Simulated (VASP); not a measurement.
# Li (Im-3m) in VASP: single point with r2SCAN

Aim: the single point of Li with r2SCAN.

Program: VASP 6.6.1. These are calculated values, not measurements. Logs are shortened: lines on timing, memory, paths and dates and some standing lists are left out, and cuts for length are marked.

**1. The cell of the first run**

Symmetry: Im-3m, No. 229, cubic system. The conventional cell has a = 3.445 Å, b = 3.445 Å, c = 3.445 Å, α = 90.00°, β = 90.00°, γ = 90.00°. Within 3.9 Å of Li (site symmetry m-3m) lie 14 Li at 2.98 to 3.45 Å.

**2. Single point, r2SCAN (20.45 Å³/atom)**

POSCAR

```
Li
1.0
   -1.7226568892      1.7226568892      1.7226568892
    1.7226568892     -1.7226568892      1.7226568892
    1.7226568892      1.7226568892     -1.7226568892
Li
1
Direct
    0.0000000000      0.0000000000      0.0000000000
```

INCAR.step1

```
  PREC = Accurate
  ENCUT = 830
  ISMEAR = 0
  SIGMA = 0.05
  LREAL = F
  LASPH = T
  NELM = 120
  NBANDS = 8
  GGA = PE
  ALGO = Normal
  EDIFF = 1E-5
  LWAVE = T
  LCHARG = F
  GGA_COMPAT = F
```

INCAR.step2

```
  PREC = Accurate
  ENCUT = 830
  EDIFF = 1E-6
  ISMEAR = 0
  SIGMA = 0.05
  LREAL = F
  LASPH = T
  NELM = 120
  ALGO = Normal
  ISIF = 2
  LWAVE = F
  LCHARG = F
  METAGGA = R2SCAN
  LMIXTAU = T
  NBANDS = 8
  ISTART = 1
  GGA_COMPAT = F
```

KPOINTS

```
Automatic mesh
0
Gamma
  18 18 18
```

Potentials or basis: VASP PAW PBE potentials, release 64 (Li_sv).

On the command line:

```bash
> cat potpaw_PBE.64/Li_sv/POTCAR > POTCAR
> cp INCAR.step1 INCAR
> mpirun -np 1 vasp_std > vasp.out
> cp INCAR.step2 INCAR
> mpirun -np 1 vasp_std > vasp.out
```

OUTCAR:

```text
PREC = Accurate
   ENCUT = 830
   EDIFF = 1E-6
   ISMEAR = 0
   LREAL = F
   LASPH = T
   NELM = 120
   ISIF = 2
   METAGGA = R2SCAN
   ISTART = 1

 ion  position               nearest neighbor table
   1  0.000  0.000  0.000-

  LATTYP: Found a body centered cubic cell.
 ALAT       =     3.4453137784

  Lattice vectors:

 A1 = (  -1.7226568892,   1.7226568892,   1.7226568892)
 A2 = (   1.7226568892,  -1.7226568892,   1.7226568892)
 A3 = (   1.7226568892,   1.7226568892,  -1.7226568892)

Analysis of symmetry for initial positions (statically):
=====================================================================
 Subroutine PRICEL returns:
 Original cell was already a primitive cell.

 Routine SETGRP: Setting up the symmetry group for a
 body centered cubic supercell.

 Subroutine GETGRP returns: Found 48 space group operations
 (whereof 48 operations were pure point group operations)
 out of a pool of 48 trial point group operations.

The static configuration has the point symmetry O_h .

Analysis of symmetry for dynamics (positions and initial velocities):
=====================================================================
 Subroutine PRICEL returns:
 Original cell was already a primitive cell.

 Routine SETGRP: Setting up the symmetry group for a
 body centered cubic supercell.

 Subroutine GETGRP returns: Found 48 space group operations
 (whereof 48 operations were pure point group operations)
 out of a pool of 48 trial point group operations.

The dynamic configuration has the point symmetry O_h .

 Subroutine INISYM returns: Found 48 space group operations
 (whereof 48 operations are pure point group operations),
 and found     1 'primitive' translations

----------------------------------------------------------------------------------------

                                     Primitive cell

  volume of cell :      20.4483

  direct lattice vectors                    reciprocal lattice vectors
    -1.722656889  1.722656889  1.722656889     0.000000000  0.290249325  0.290249325
     1.722656889 -1.722656889  1.722656889     0.290249325  0.000000000  0.290249325
     1.722656889  1.722656889 -1.722656889     0.290249325  0.290249325  0.000000000

  length of vectors
     2.983729256  2.983729256  2.983729256     0.410474532  0.410474532  0.410474532

[... 78 lines left out ...]
   EDIFF  = 0.1E-05   stopping-criterion for ELM
   LREAL  =      F    real-space projection
   EDIFFG = 0.1E-04   stopping-criterion for IOM
   NSW    =      0    number of steps for IOM
   IBRION =     -1    ionic relax: 0-MD 1-quasi-New 2-CG
   NFREE  =      0    steps in history (QN), initial steepest desc. (CG)
   ISIF   =      2    stress and relaxation
   ISYM   =      2    0-nonsym 1-usesym 2-fastsym
   POTIM  = 0.5000    time-step for ionic-motion
   TEBEG  =    0.0;   TEEND  =   0.0 temperature during run
   PSTRESS=    0.0 pullay stress
   NELECT =       3.0000    total number of electrons
   NUPDOWN=      -1.0000    fix difference up-down
   EMIN   =  10.00;   EMAX   =-10.00  energy-range for DOS
   EFERMI =   0.00;   METHOD = LEGACY
   ISMEAR =     0;   SIGMA  =   0.05  broadening in eV -4-tet -1-fermi 0-gaus
   EFERMI_NEDOS =   21; number of points for ismear=-14 and -15
   IALGO  =     38    algorithm
   IMIX   =      4    mixing-type and parameters
     AMIX     =   0.40;   BMIX     =  1.00
     AMIX_MAG =   1.60;   BMIX_MAG =  1.00
  volume/ion in A,a.u.               =      20.45       137.99
  Fermi-wavevector in a.u.,A,eV,Ry     =   0.863435  1.631656 10.143422  0.745521
  Thomas-Fermi vector in A             =   1.981385
   LORBIT       =      0    0 simple, 1 ext, 2 COOP (PROOUT), +10 PAW based schemes
   METAGGA = R2SCAN    functional components
   LHFCALC =     F    Hartree Fock is set to
   AEXX    =    0.0000 exact exchange contribution
   IVDW    =     0    specifies the selected vdW correction
   LEPSILON=     F    determine dielectric tensor
   LRPA    =     F    only Hartree local field effects (RPA)
 non-spin polarized calculation
 Gauss-broadening in eV      SIGMA  =   0.05
  energy-cutoff  :      830.00
  volume of cell :       20.45
 maximum number of plane-waves:      1144
   NGX = 13   NGY = 13   NGZ = 13

 number of electron       3.0000004 magnetization

 Free energy of the ion-electron system (eV)
  ---------------------------------------------------
  ext. energy  EPLUGINS =         0.00000000
  ---------------------------------------------------
  free energy    TOTEN  =        -2.38264336 eV

  energy without entropy =       -2.38202870  energy(sigma->0) =       -2.38233603

 E-fermi :   0.6124     XC(G=0):  -7.4229

 val. band max:        0.5882196305   @ k =  -0.4444   0.4444   0.0556
 cond. band min:       0.6381436794   @ k =   0.3333   0.1667   0.0000
 fundamental gap:      0.0499240490
 Fermi energy:         0.6123526379

 k-point     1 :       0.0000    0.0000    0.0000
  band No.  band energies     occupation
      1     -47.4556      2.00000
      2      -3.2688      2.00000
      3      16.8039      0.00000
      4      16.8039      0.00000
      5      16.8039      0.00000
      6      21.0474      0.00000
      7      21.0474      0.00000
      8      21.0474      0.00000
[... 243 lines left out ...]
 k-point    24 :       0.3889    0.1111    0.0000
  band No.  band energies     occupation
      1     -47.4358      2.00000
      2       0.7398      0.00031
      3       4.6530      0.00000
      4      10.5985      0.00000
      5      12.5769      0.00000
      6      17.4781      0.00000
      7      19.5561      0.00000
      8      24.2629      0.00000

 [... further k-points ...]

------------------------ aborting loop because EDIFF is reached ----------------------------------------

  FORCE on cell =-STRESS in cart. coord.  units (eV):
  Direction    XX          YY          ZZ          XY          YZ          ZX
  --------------------------------------------------------------------------------------
  -------------------------------------------------------------------------------------
  Total        0.0044584      0.0044584      0.0044584      0.0000000      0.0000000     -0.0000000
  in kB        0.3493253      0.3493253      0.3493253      0.0000000      0.0000000     -0.0000000
  external PRESSURE =       0.3493253 kB  Pullay stress =       0.0000000 kB

 VOLUME and BASIS-vectors are now :
 -----------------------------------------------------------------------------
  energy-cutoff  :      830.00
  volume of cell :       20.45
      direct lattice vectors                 reciprocal lattice vectors
    -1.722656889  1.722656889  1.722656889     0.000000000  0.290249325  0.290249325
     1.722656889 -1.722656889  1.722656889     0.290249325  0.000000000  0.290249325
     1.722656889  1.722656889 -1.722656889     0.290249325  0.290249325  0.000000000

 POSITION                                       TOTAL-FORCE (eV/Angst)
 -----------------------------------------------------------------------------------
      0.00000      0.00000      0.00000        -0.000000      0.000000      0.000000
 -----------------------------------------------------------------------------------
    total drift:                                0.000000     -0.000000      0.000000

  FREE ENERGIE OF THE ION-ELECTRON SYSTEM (eV)
  ---------------------------------------------------
  free  energy   TOTEN  =        -2.3826433562 eV

  energy  without entropy=       -2.3820287001  energy(sigma->0) =       -2.38233603
```

OUTCAR.step1:

```text
PREC = Accurate
   ENCUT = 830
   ISMEAR = 0
   LREAL = F
   LASPH = T
[... 479 lines left out ...]

 POSITION                                       TOTAL-FORCE (eV/Angst)
 -----------------------------------------------------------------------------------
      0.00000      0.00000      0.00000        -0.000000      0.000000      0.000000
 -----------------------------------------------------------------------------------
    total drift:                                0.000000     -0.000000      0.000000

  FREE ENERGIE OF THE ION-ELECTRON SYSTEM (eV)
  ---------------------------------------------------
  free  energy   TOTEN  =        -1.9055344470 eV

  energy  without entropy=       -1.9048564380  energy(sigma->0) =       -1.90519544
```

OSZICAR.step1:

```text
N       E                     dE             d eps       ncg     rms          rms(c)
DAV:   1     0.532662551831E+00    0.53266E+00   -0.89965E+02  3120   0.341E+02
DAV:   2    -0.184760951541E+01   -0.23803E+01   -0.22991E+01  4544   0.406E+01
DAV:   3    -0.190613755389E+01   -0.58528E-01   -0.58523E-01  3560   0.488E+00
DAV:   4    -0.190708560382E+01   -0.94805E-03   -0.94805E-03  4520   0.556E-01
DAV:   5    -0.190709354903E+01   -0.79452E-05   -0.79452E-05  3744   0.309E-02    0.235E-01
DAV:   6    -0.190608271821E+01    0.10108E-02   -0.28864E-04  4936   0.698E-02    0.132E-01
DAV:   7    -0.190553433360E+01    0.54838E-03   -0.66024E-04  4712   0.101E-01    0.265E-02
DAV:   8    -0.190553444696E+01   -0.11336E-06   -0.62348E-06  3400   0.228E-02
   1 F= -.19055344E+01 E0= -.19051954E+01  d E =-.678009E-03
```

Wall time 5.4 min (1 thread of AMD EPYC (Zen 3), shared host); peak memory 0.16 GiB.

What came out:

```yaml
Free_energy: -2.3826 eV
Pressure: 0.0 GPa
Band_gap_on_the_k_mesh: zero (an odd number of electrons rules out a gap without spin polarisation)
```

Caveat: the PAW data sets were made with another functional, which shifts forces and pressure a little.

The gap in the log of VASP goes by the Fermi energy; the results here count the filled bands.